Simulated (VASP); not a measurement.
# AlCo (WC type) (P-6m2) in VASP: notebook

Runs on AlCo (WC type). Level: PBE. Tasks: relaxation of cell and atoms, single point.

Everything below comes from runs of VASP 6.6.1. Logs are shortened: lines on timing, memory, paths and dates and some standing lists are left out, and cuts for length are marked.

## 1. The cell of the first run

Symmetry: P-6m2, No. 187, hexagonal system. The conventional cell has a = 3.188 Å, b = 3.188 Å, c = 3.124 Å, α = 90.00°, β = 90.00°, γ = 120.00°. Co (site symmetry -6m2) has 6 Al at 2.41 Å and 8 Co at 3.12 to 3.19 Å within 3.2 Å. Within 3.2 Å of Al (site symmetry -6m2) lie 6 Co at 2.41 Å and 8 Al at 3.12 to 3.19 Å.

## 2. Relaxation of cell and atoms, PBE

INCAR reads:

```
SYSTEM = AlCo
PREC = Accurate ; ENCUT = 600
EDIFF = 1E-7 ; ISMEAR = -1
SIGMA = 0.1 ; LREAL = .False.
LASPH = .True. ; NELM = 100
ALGO = Normal ; ISIF = 3
LWAVE = .False. ; LCHARG = .False.
GGA = PE ; IBRION = 2
NSW = 60 ; EDIFFG = -0.005
```

KPOINTS reads:

```
regular mesh
0
Gamma
  15 15 14
  0 0 0
```

POSCAR reads:

```
AlCo
1.0
    3.1875670064      0.0000000000      0.0000000000
   -1.5937835032      2.7605140038      0.0000000000
    0.0000000000      0.0000000000      3.1238156663
Co Al
1 1
Direct
    0.0000000000      0.0000000000      0.0000000000
    0.3333333333      0.6666666667      0.5000000000
```

Potentials or basis: VASP PAW PBE potentials, release 64 (Co, Al).

On the command line:

```console
$ cat potpaw_PBE.64/Co/POTCAR potpaw_PBE.64/Al/POTCAR > POTCAR
$ mpirun -np 1 vasp_std > vasp.out
```

OUTCAR:

```text
SYSTEM = AlCo
   PREC = Accurate
   ENCUT = 600
   EDIFF = 1E-7
   ISMEAR = -1
   LREAL = .False.
   LASPH = .True.
   NELM = 100
   ISIF = 3
   GGA = PE
   IBRION = 2
   NSW = 60
   EDIFFG = -0.005

 ion  position               nearest neighbor table
   1  0.000  0.000  0.000-   2 2.41   2 2.41   2 2.41   2 2.41   2 2.41   2 2.41
   2  0.333  0.667  0.500-   1 2.41   1 2.41   1 2.41   1 2.41   1 2.41   1 2.41

  LATTYP: Found a hexagonal cell.
 ALAT       =     3.1875670064
 C/A-ratio  =     0.9800000000

  Lattice vectors:

 A1 = (   3.1875670064,   0.0000000000,   0.0000000000)
 A2 = (  -1.5937835032,   2.7605140038,   0.0000000000)
 A3 = (   0.0000000000,   0.0000000000,   3.1238156663)

Analysis of symmetry for initial positions (statically):
=====================================================================
 Subroutine PRICEL returns:
 Original cell was already a primitive cell.

 Routine SETGRP: Setting up the symmetry group for a
 hexagonal supercell.

 Subroutine GETGRP returns: Found 12 space group operations
 (whereof 12 operations were pure point group operations)
 out of a pool of 24 trial point group operations.

The static configuration has the point symmetry D_3h.

Analysis of symmetry for dynamics (positions and initial velocities):
=====================================================================
 Subroutine PRICEL returns:
 Original cell was already a primitive cell.

 Routine SETGRP: Setting up the symmetry group for a
 hexagonal supercell.

 Subroutine GETGRP returns: Found 12 space group operations
 (whereof 12 operations were pure point group operations)
 out of a pool of 24 trial point group operations.

The dynamic configuration has the point symmetry D_3h.

 Subroutine INISYM returns: Found 12 space group operations
 (whereof 12 operations are pure point group operations),
 and found     1 'primitive' translations

----------------------------------------------------------------------------------------

                                     Primitive cell

  volume of cell :      27.4875

  direct lattice vectors                    reciprocal lattice vectors
     3.187567006  0.000000000  0.000000000     0.313718895  0.181125689  0.000000000
    -1.593783503  2.760514004  0.000000000     0.000000000  0.362251377  0.000000000
     0.000000000  0.000000000  3.123815666     0.000000000  0.000000000  0.320121322

  length of vectors
     3.187567006  3.187567006  3.123815666     0.362251377  0.362251377  0.320121322

  position of ions in fractional coordinates (direct lattice)
     0.000000000  0.000000000  0.000000000
     0.333333333  0.666666667  0.500000000

[... 105 lines left out ...]
   LEPSILON=     F    determine dielectric tensor
   LRPA    =     F    only Hartree local field effects (RPA)
 conjugate gradient relaxation of ions
 non-spin polarized calculation
  energy-cutoff  :      600.00
  volume of cell :       27.49
 maximum number of plane-waves:       936
 NGX is ok and might be reduce to    28
   NGX = 13   NGY = 13   NGZ = 13

--------------------------------------- Ionic step        1  -------------------------------------------

 number of electron      12.0000003 magnetization

 Free energy of the ion-electron system (eV)
  ---------------------------------------------------
  ext. energy  EPLUGINS =         0.00000000
  ---------------------------------------------------
  free energy    TOTEN  =       -11.01380152 eV

  energy without entropy =      -10.95009785  energy(sigma->0) =      -10.98194968

------------------------ aborting loop because EDIFF is reached ----------------------------------------

  FORCE on cell =-STRESS in cart. coord.  units (eV):
  Direction    XX          YY          ZZ          XY          YZ          ZX
  --------------------------------------------------------------------------------------
  -------------------------------------------------------------------------------------
  Total       -1.2108363     -1.2108363     -0.1582109      0.0000000      0.0000000      0.0000000
  in kB      -70.5766978    -70.5766978     -9.2217275      0.0000000      0.0000000      0.0000000
  external PRESSURE =     -50.1250410 kB  Pullay stress =       0.0000000 kB
[... 89 lines left out ...]
  FREE ENERGIE OF THE ION-ELECTRON SYSTEM (eV)
  ---------------------------------------------------
  free  energy   TOTEN  =       -11.0556287663 eV

  energy  without entropy=      -10.9989173244  energy(sigma->0) =      -11.02727305

 E-fermi :  10.4084     XC(G=0): -12.2688

 val. band max:       10.3894655118   @ k =   0.2000   0.0000   0.2143
 cond. band min:      10.4168194223   @ k =   0.1333   0.0000   0.1429
 fundamental gap:      0.0273539105
 Fermi energy:        10.4083907619

 k-point     1 :       0.0000    0.0000    0.0000
  band No.  band energies     occupation
      1      -0.6593      2.00000
      2       6.9827      2.00000
      3       8.9919      2.00000
      4       8.9919      2.00000
      5       9.2558      1.99998
      6       9.8378      1.99337
      7       9.8378      1.99337
      8      14.4910      0.00000
      9      24.0162      0.00000
     10      24.0162      0.00000
[... 287 lines left out ...]
 k-point    24 :       0.4000    0.2000    0.0000
  band No.  band energies     occupation
      1       5.6406      2.00000
      2       6.6331      2.00000
      3       7.6934      2.00000
      4       7.7969      2.00000
      5       8.8703      2.00000
      6      10.6216      0.21210
      7      11.8472      0.00000
      8      13.8697      0.00000
      9      16.8982      0.00000
     10      19.2548      0.00000

 [... further k-points ...]

[... ionic steps 4 to 19 ...]

--------------------------------------- Ionic step       20  -------------------------------------------

 number of electron      12.0000000 magnetization

------------------------ aborting loop because EDIFF is reached ----------------------------------------
[... 67 lines left out ...]
--------------------------------------- Ionic step       22  -------------------------------------------

 number of electron      12.0000000 magnetization

 Free energy of the ion-electron system (eV)
  ---------------------------------------------------
  ext. energy  EPLUGINS =         0.00000000
  ---------------------------------------------------
  free energy    TOTEN  =       -11.45895638 eV

  energy without entropy =      -11.39371690  energy(sigma->0) =      -11.42633664

 E-fermi :   9.6615     XC(G=0): -11.9975

 val. band max:        9.6359697605   @ k =   0.2000   0.1333   0.2857
 cond. band min:       9.6645680063   @ k =   0.2000   0.0000   0.2143
 fundamental gap:      0.0285982458
 Fermi energy:         9.6614612684

 k-point     1 :       0.0000    0.0000    0.0000
  band No.  band energies     occupation
      1      -1.0115      2.00000
      2       6.5052      2.00000
      3       8.3597      2.00000
      4       8.3597      2.00000
      5       8.6530      1.99992
      6       9.1289      1.99032
      7       9.1289      1.99032
      8      13.6254      0.00000
      9      22.8153      0.00000
     10      22.8153      0.00000
[... 328 lines left out ...]
  FREE ENERGIE OF THE ION-ELECTRON SYSTEM (eV)
  ---------------------------------------------------
  free  energy   TOTEN  =       -11.4589563795 eV

  energy  without entropy=      -11.3937169025  energy(sigma->0) =      -11.42633664

 reached required accuracy - stopping structural energy minimisation
```

Run time: 15 min. Hardware: 1 thread of Intel Xeon Platinum 8259CL at 2.50GHz (Skylake/Cascade Lake), shared host; peak memory 0.26 GiB.

Results:

```
Free energy                           : -11.4590 eV
Relaxed volume                        : 12.22 Å³/atom
Relaxed cell                          : a = 2.733 Å, b = 2.733 Å, c = 3.780 Å, α = 90.00°, β = 90.00°, γ = 120.00°
Space group after relaxing (to 0.1 Å) : P-6m2 (No. 187)
Energy gained by relaxing             : 222.6 meV/atom
Ionic steps                           : 22
Pressure after relaxing               : 0.0 GPa
Band gap on the k mesh                : zero (bands 6 and 7 overlap by 1.67 eV)
```

Step by step:
| step | energy change (eV) | largest force (eV/Å) | pressure (GPa) | volume (Å³) |
| --- | --- | --- | --- | --- |
| 1 | 0.0000 | 0.0000 | -5.01 | 27.49 |
| 2 | -0.0413 | 0.0000 | 2.42 | 25.81 |
| 3 | -0.0418 | 0.0000 | 3.37 | 25.63 |
| 4 | -0.0780 | 0.0000 | 4.47 | 25.27 |
| 5 | -0.1967 | 0.0000 | 8.92 | 24.13 |
| 6 | -0.2287 | 0.0000 | 26.61 | 21.58 |
| 7 | -0.2819 | 0.0000 | 17.43 | 22.65 |
| 8 | -0.2775 | 0.0000 | 20.43 | 22.25 |
| 9 | -0.2954 | 0.0000 | 19.88 | 22.26 |
| 10 | -0.3281 | 0.0000 | 18.58 | 22.26 |
| 11 | -0.2809 | 0.0000 | 17.84 | 22.18 |
| 12 | -0.3312 | 0.0000 | 18.15 | 22.25 |
| 13 | -0.3540 | 0.0000 | 15.95 | 22.46 |
| 14 | -0.4061 | 0.0000 | 9.98 | 23.11 |
| 15 | -0.4448 | 0.0000 | 0.12 | 24.45 |
| 16 | -0.4448 | 0.0000 | 0.40 | 24.40 |
| 17 | -0.4449 | 0.0000 | 0.36 | 24.40 |
| 18 | -0.4451 | 0.0000 | 0.29 | 24.41 |
| 19 | -0.4451 | 0.0000 | 0.15 | 24.41 |
| 20 | -0.4451 | 0.0000 | 0.20 | 24.41 |
| 21 | -0.4452 | 0.0000 | 0.08 | 24.43 |
| 22 | -0.4452 | 0.0000 | 0.00 | 24.44 |

Final structure:
```
Co Al
1.0
     2.73251    0.00000    0.00000
    -1.36625    2.36642    0.00000
     0.00000    0.00000    3.78016
Co Al
1 1
Direct
  0.00000 0.00000 0.00000
  0.33333 0.66667 0.50000
```

Levels at points of the mesh, in eV from the Fermi level:
| k point | band 3 | band 4 | band 5 | band 6 | band 7 | band 8 | band 9 | band 10 |
| --- | --- | --- | --- | --- | --- | --- | --- | --- |
| (0.00, 0.00, 0.00) | -1.30 | -1.30 | -1.01 | -0.53 | -0.53 | 3.96 | 13.15 | 13.15 |
| (0.00, 0.00, 0.50) | -1.61 | -1.29 | -1.29 | -0.64 | -0.64 | 10.83 | 14.47 | 14.47 |

Caveat: a cell axis changed by over 15 % at a fixed basis, so the end point is rough; the run has no spin polarisation. Spin polarisation is off, so any magnetic state and its effect on volume and gap are missing.

## 3. Single point, PBE (6.72 Å³/atom)

This run uses another cell than the first one, of 6.72 Å³/atom.

INCAR reads:

```
SYSTEM = AlCo
PREC     = Accurate       ! precision mode
ENCUT    = 520            ! plane-wave cutoff, eV
EDIFF    = 1E-7           ! SCF threshold, eV
ISMEAR   = -1             ! smearing method
SIGMA    = 0.1            ! smearing width, eV
LREAL    = .FALSE.        ! projectors in reciprocal space
LASPH    = .TRUE.         ! aspherical terms in the spheres
NELM     = 60             ! most SCF steps
ALGO     = Normal         ! electronic algorithm
ISIF     = 2              ! what is computed and relaxed
LWAVE    = .FALSE.        ! write WAVECAR
LCHARG   = .FALSE.        ! write CHGCAR
GGA      = PE             ! functional
NBANDS   = 13             ! bands
```

KPOINTS reads:

```
Automatic mesh
0
G
  15 15 14
  0 0 0
```

POSCAR reads:

```
AlCo
1.0
    2.2003647418      0.0000000000      0.0000000000
   -1.1001823709      1.9055717640      0.0000000000
    0.0000000000      0.0000000000      3.2064284937
Co Al
1 1
Direct
    0.0000000000      0.0000000000      0.0000000000
    0.3333333333      0.6666666667      0.5000000000
```

Potentials or basis: VASP PAW PBE potentials, release 64 (Co, Al).

On the command line:

```console
$ cat potpaw_PBE.64/Co/POTCAR potpaw_PBE.64/Al/POTCAR > POTCAR
$ mpirun -np 1 vasp_std > vasp.out
```

Run time: 13 s. Hardware: 1 thread of Intel Xeon 6455B, shared host; peak memory 0.15 GiB.

The run converged. Its results:

```yaml
Free_energy: -4.5404 eV
Pressure: 341.9 GPa
Band_gap_on_the_k_mesh: zero (bands 6 and 7 overlap by 2.85 eV)
```

Stress tensor (GPa, compression positive):
```
341.43   0.00   0.00
  0.00 341.43   0.00
  0.00   0.00 342.84
```

Levels at points of the mesh, in eV from the Fermi level:
```csv
k point,band 3,band 4,band 5,band 6,band 7,band 8,band 9,band 10
"(0.00, 0.00, 0.00)",-3.22,-3.22,-2.21,-1.25,-1.25,5.77,17.68,17.68
"(0.00, 0.00, 0.50)",-4.26,-3.24,-3.24,-1.42,-1.42,11.63,19.13,19.13
```

Caveat: the cell stands under pressure; the run has no spin polarisation.

## 4. Single point, PBE (6.72 Å³/atom)

This run uses another cell than the first one, of 6.72 Å³/atom.

INCAR reads:

```
PREC = Accurate ; ENCUT = 520
EDIFF = 1E-7 ; ISMEAR = -1
SIGMA = 0.1 ; LREAL = F
LASPH = T ; NELM = 100
ALGO = Normal ; ISIF = 2
LWAVE = F ; LCHARG = F
GGA = PE ; NBANDS = 13
```

KPOINTS reads:

```
Automatic mesh
0
Gamma
  15 15 14
```

POSCAR is that of step 3.

On the command line:

```console
$ cat potpaw_PBE.64/Co/POTCAR potpaw_PBE.64/Al/POTCAR > POTCAR
$ mpirun -np 1 vasp_std > vasp.out
```

Run time: 15 s. Hardware: 1 thread of Intel Xeon 6455B, shared host; peak memory 0.15 GiB.

Results (log left out):

```yaml
Free_energy: -4.5404 eV
Pressure: 341.9 GPa
Band_gap_on_the_k_mesh: zero (bands 6 and 7 overlap by 2.85 eV)
```

Stress tensor (GPa, compression positive):
```
341.43   0.00   0.00
  0.00 341.43   0.00
  0.00   0.00 342.84
```

Levels at points of the mesh, in eV from the Fermi level:
```
           k point  band 3  band 4  band 5  band 6  band 7  band 8  band 9  band 10
(0.00, 0.00, 0.00)   -3.22   -3.22   -2.21   -1.25   -1.25    5.77   17.68    17.68
(0.00, 0.00, 0.50)   -4.26   -3.24   -3.24   -1.42   -1.42   11.63   19.13    19.13
```

Caveat: the cell stands under pressure; the run has no spin polarisation.
